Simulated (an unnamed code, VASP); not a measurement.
## Si in VASP and in the unnamed code

```
Si
1.0
     3.64600    0.00000    0.00000
    -1.82300    3.15753    0.00000
     0.00000    0.00000   28.00000
Si
2
Cartesian
  0.0000 2.1050 14.3570
  1.8230 1.0525 13.6430
```

Alike in both runs: task single point; functional LDA; k mesh 15 × 15 × 1; occupations gaussian, width 0.1 eV; no spin polarisation.

|  | VASP | unnamed code |
| --- | --- | --- |
| version | VASP 6.6.1 | unnamed code |
| potentials or method | VASP PAW LDA potentials, release 64 (Si), cutoff 520 eV | scalar-relativistic, plane waves, PAW |
| valence electrons in the cell | 8 | 8 |

The unnamed code gave:

- gap on the k mesh at the Fermi level (eV): none
- rms of the force components (eV/Å): 0.193

**Question.** Which values does VASP return?

**Answer.** gap on the k mesh at the Fermi level (eV): none; rms of the force components (eV/Å): 0.197.

LDA's correlation is that of Perdew and Zunger in VASP and of Perdew and Wang (1992) in the unnamed code. Atom by atom the forces differ by 0.003 eV/Å (rms over components). A gap of «none» marks a metal or a gap that the smearing closes.

How long it took:

|  | VASP | unnamed code |
| --- | --- | --- |
| wall time | not given | 5.1 s |
| run on | 1 core | 1 thread |
| processor | Intel Xeon Platinum 8259CL (Skylake/Cascade Lake) | Arm Neoverse V1 |
| launch command | `mpirun -np 1 vasp_std > vasp.out` | `dft run input.yaml --threads 1 --pin off --max-ram 3072MiB --backend cpu --events-out ev --progress --plain --runs-dir out` |

Each time is that of a single run on a host shared with other jobs, which can slow it. A run may also have computed things that aren't shown. The unnamed code was a development build.
